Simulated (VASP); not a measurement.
Crystal: MgH2.

```xyz
3
Lattice="0.0000 2.4658 2.4658 2.4658 0.0000 2.4658 2.4658 2.4658 0.0000" Properties=species:S:1:pos:R:3 pbc="T T T"
Mg    0.0000    0.0000    0.0000
H     3.6988    3.6988    3.6988
H     1.2329    1.2329    1.2329
```

| Quantity | Value |
| --- | --- |
| Program | VASP 6.6.1 |
| Task | relaxation of cell and atoms |
| Functional | PBEsol |
| Potentials or basis | VASP PAW PBE potentials, release 64 (Mg, H) |
| Cutoff | 600 eV |
| k mesh | 8 × 8 × 8 |
| Occupations | fermi-dirac, width 0.03 eV |
| Spin | no spin polarisation |

At the start: pressure -6.5 GPa; volume 10.00 Å³/atom.

**Question.** How do energy, volume and symmetry change on relaxing?

**Answer.** Over 4 steps the energy falls by 27.7 meV/atom and the volume is 8.75 Å³/atom (-12.4 %); space group Fm-3m (No. 225, to 0.1 Å) before and after.

Step by step:
```tsv
step	energy change (eV)	largest force (eV/Å)	pressure (GPa)	volume (Å³)
1	0.0000	0.0000	-6.50	29.99
2	-0.0571	0.0000	-3.97	28.26
3	-0.0824	0.0000	-0.63	26.55
4	-0.0830	0.0000	0.05	26.26
```

Final structure:
```cif
data_structure
_symmetry_space_group_name_H-M 'P 1'
_symmetry_Int_Tables_number 1
_cell_length_a 3.3365
_cell_length_b 3.3365
_cell_length_c 3.3365
_cell_angle_alpha 60.000
_cell_angle_beta 60.000
_cell_angle_gamma 60.000
_cell_volume 26.26
loop_
_atom_site_label
_atom_site_type_symbol
_atom_site_fract_x
_atom_site_fract_y
_atom_site_fract_z
_atom_site_occupancy
Mg1 Mg 0.00000 0.00000 0.00000 1
H1 H 0.75000 0.75000 0.75000 1
H2 H 0.25000 0.25000 0.25000 1
```

Caveat: the PAW data sets were made with another functional, which shifts forces and pressure a little.

The PBEsol cell relaxation behind this (3 atoms in its input) took 21 s of wall time on one MPI rank of Intel Xeon 8481C. Command: `mpirun -np 1 vasp_std > vasp.out`. The host was shared with other jobs.
